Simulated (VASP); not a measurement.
Crystal: GaAs.

```
Ga As
1.0
     0.00000    2.82700    2.82700
     2.82700    0.00000    2.82700
     2.82700    2.82700    0.00000
Ga As
1 1
Cartesian
  0.0000 0.0000 0.0000
  1.4418 1.4418 1.4418
```

| Property | Result |
| --- | --- |
| Program | VASP 6.6.1 |
| Task | relaxation of the atoms |
| Functional | HSE06 |
| Potentials or basis | VASP PAW PBE potentials, release 64 (Ga_d, As) |
| Cutoff | 450 eV |
| k mesh | 3 × 3 × 3 |
| Occupations | gaussian, width 0.01 eV |
| Spin | no spin polarisation |

At the start: pressure 2.1 GPa; volume 22.59 Å³/atom.

Q: Where does the relaxation end?

A: Over 3 steps the energy falls by 5.8 meV/atom at a fixed cell; space group F-43m (No. 216, to 0.1 Å) before and after.

Step by step:
```csv
step,energy change (eV),largest force (eV/Å),pressure (GPa)
1,0.0000,0.4582,2.15
2,-0.0114,0.0484,2.07
3,-0.0116,0.0002,2.07
```

Final structure:
```
Ga As
1.0
     0.00000    2.82700    2.82700
     2.82700    0.00000    2.82700
     2.82700    2.82700    0.00000
Ga As
1 1
Direct
  0.00250 0.00250 0.00250
  0.25250 0.25250 0.25250
```

Caveat: the k points lie up to 0.64 Å⁻¹ apart; the PAW data sets were made with another functional, which shifts forces and pressure a little.

Timing: the HSE06 relaxation behind this (2 atoms in its input) took 5.1 min of wall time on one MPI rank of Intel Xeon 8481C. Command: `mpirun -np 1 vasp_std > vasp.out`. The host was shared, so the time is rough.
